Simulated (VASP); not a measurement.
Write the native input for VASP 6.6.1 that does the following.

```
Task                               : single point
Functional                         : HSE06
Potentials or basis                : VASP PAW PBE potentials, release 64 (Sn_d, O, Se)
Cutoff                             : 520 eV
k mesh                             : 6 × 6 × 1
Occupations                        : fermi-dirac, width 0.02 eV
Spin                               : no spin polarisation
Dipole correction                  : yes
Grid for exact exchange (PRECFOCK) : Normal
Further INCAR settings             : ALGO = Normal; EDIFF = 1e-06; NBANDS = 20
Share of exact exchange            : 0.25
Screening parameter                : 0.2079 1/Å
```

SnSeO, a slab with vacuum:

```
Sn O Se
1.0
     3.51689    0.00000    0.00000
    -1.75844    3.04571    0.00000
     0.00000    0.00000   29.29934
Sn O Se
1 1 1
Direct
  0.00000 0.00000 0.31579
  0.33333 0.66667 0.34620
  0.66667 0.33333 0.25953
```

The input as run:

POSCAR

```
SnSeO
1.0
    3.5168885077      0.0000000000      0.0000000000
   -1.7584442539      3.0457147900      0.0000000000
    0.0000000000      0.0000000000     29.2993396888
Sn O Se
1 1 1
Direct
    0.0000000000      0.0000000000      0.3157927482
    0.3333333333      0.6666666667      0.3461962898
    0.6666666667      0.3333333333      0.2595334361
```

INCAR.step1

```
  PREC = Accurate
  ENCUT = 520
  EDIFF = 1E-5
  ISMEAR = -1
  SIGMA = 0.02
  LREAL = False
  LASPH = True
  NELM = 80
  ALGO = Normal
  ISIF = 2
  LWAVE = True
  LCHARG = False
  LDIPOL = True
  IDIPOL = 3
  DIPOL = 0.5 0.5 0.307
  GGA = PE
  NBANDS = 20
  KPAR = 2
```

INCAR.step2

```
  PREC = Accurate
  ENCUT = 520
  EDIFF = 1E-6
  ISMEAR = -1
  SIGMA = 0.02
  LREAL = False
  LASPH = True
  NELM = 80
  ALGO = Normal
  ISIF = 2
  LWAVE = False
  LCHARG = False
  LDIPOL = True
  IDIPOL = 3
  DIPOL = 0.5 0.5 0.307
  GGA = PE
  LHFCALC = True
  HFSCREEN = 0.2079
  PRECFOCK = Normal
  ISTART = 1
  NBANDS = 20
  KPAR = 2
```

KPOINTS

```
regular mesh
0
Gamma
  6 6 1
```

Potentials or basis: VASP PAW PBE potentials, release 64 (Sn_d, O, Se).

Launch:

```console
$ cat potpaw_PBE.64/Sn_d/POTCAR potpaw_PBE.64/O/POTCAR potpaw_PBE.64/Se/POTCAR > POTCAR
$ cp INCAR.step1 INCAR
$ mpirun -np 2 vasp_std > vasp.out
$ cp INCAR.step2 INCAR
$ mpirun -np 2 vasp_std > vasp.out
```

Results of the run:

| Item | Value |
| --- | --- |
| Largest force | 0.184 eV/Å |
| Band gap on the k mesh | 0.55 eV |

Caveat: the PAW data sets were made with another functional, which shifts forces and pressure a little; spin-orbit coupling is left out, which moves the levels of the heavy elements.

Wall time 14 min on 2 MPI ranks on Intel(R) Xeon(R) 6975P-C (Granite Rapids), on a shared host, peak memory 0.6 GiB a rank.
